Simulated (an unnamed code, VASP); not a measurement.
One calculation of Ta4O, two programs

File INCAR:

```
SYSTEM = Ta4O
ALGO = Normal
EDIFF = 1E-6
ENCUT = 520
GGA = PE
ISIF = 2
ISMEAR = 0
LASPH = .True.
LCHARG = .True.
LELF = .True.
LREAL = .False.
LVHAR = .True.
LWAVE = .False.
NBANDS = 33
NELM = 100
PREC = Accurate
SIGMA = 0.15
```

File KPOINTS:

```
k-points
0
Gamma
  14 14 8
  0 0 0
```

File POSCAR:

```
Ta4O
1.0
    3.1570658336      0.0000000000      0.0000000000
    0.0000000000      3.1570658336      0.0000000000
    0.0000000000      0.0000000000      7.2844558771
Ta O
4 1
Direct
    0.0000000000      0.0000000000      0.5000000000
    0.5000000000      0.5000000000      0.7829127273
    0.5000000000      0.5000000000      0.2170872727
    0.0000000000      0.0000000000      0.0000000000
    0.5000000000      0.5000000000      0.5000000000
```

Input for the unnamed code:

```yaml
crystal:
  lattice:
    - [3.1570658336, 0.0, 0.0]
    - [0.0, 3.1570658336, 0.0]
    - [0.0, 0.0, 7.2844558771]
  atoms:
    - { symbol: Ta, position: [0.0, 0.0, 0.5] }
    - { symbol: Ta, position: [0.5, 0.5, 0.7829127273] }
    - { symbol: Ta, position: [0.5, 0.5, 0.2170872727] }
    - { symbol: Ta, position: [0.0, 0.0, 0.0] }
    - { symbol: O, position: [0.5, 0.5, 0.5] }
basis:
  ecutwfc: 420
kpoints:
  mp_grid: { grid: [14, 14, 8] }
hamiltonian:
  xc: pbe
scf:
  occupations: { method: gaussian, width: 0.15 }
output:
  forces: true
  stress: true
  eigenvalues: true
  write_density: true
  write_potential: true
  elf: true
  volumetric_format: npy
```

Change from the starting cell: strain -0.030 along x and y, -0.015 along z, atoms carried along.

Alike in both runs: task single point; functional PBE; k mesh 14 × 14 × 8; occupations gaussian, width 0.15 eV; no spin polarisation.

|  | VASP | unnamed code |
| --- | --- | --- |
| version | VASP 6.6.1 | unnamed code |
| potentials or method | VASP PAW PBE potentials, release 64 (Ta_pv, O) | scalar-relativistic, plane waves, PAW |
| plane-wave cutoff (eV) | 520 | 420 |
| valence electrons in the cell | 50 | 58 |

The unnamed code gave:

```
gap on the k mesh at the Fermi level (eV)                     : none
pressure (GPa)                                                : 19.1
traceless stress, the component that is largest in VASP (GPa) : -0.19
rms of the force components (eV/Å)                            : 0.000
```

Task: What did VASP give for the same quantities?

Result: gap on the k mesh at the Fermi level (eV): none; pressure (GPa): 19.5; traceless stress, the component that is largest in VASP (GPa): -0.04; rms of the force components (eV/Å): 0.013.

Atom by atom the forces differ by 0.013 eV/Å (rms over components). A gap of «none» marks a metal or a gap that the smearing closes. VASP's potentials hold 50 valence electrons a cell and the unnamed code's 58, so a difference there can come from the potentials and not from the codes.

Neither program's run includes spin-orbit coupling.

Run times:

- unnamed code: 31 s of wall time on 2 threads of an Intel Xeon at 2.5 GHz (Skylake/Cascade Lake), started by `dft run input.yaml --threads 2 --pin off --max-ram 5120MiB --backend cpu --events-out ev --progress --plain --runs-dir out`.

Each time is that of a single run on a host shared with other jobs, which can slow it. A run may also have computed things that aren't shown. The unnamed code was a development build.
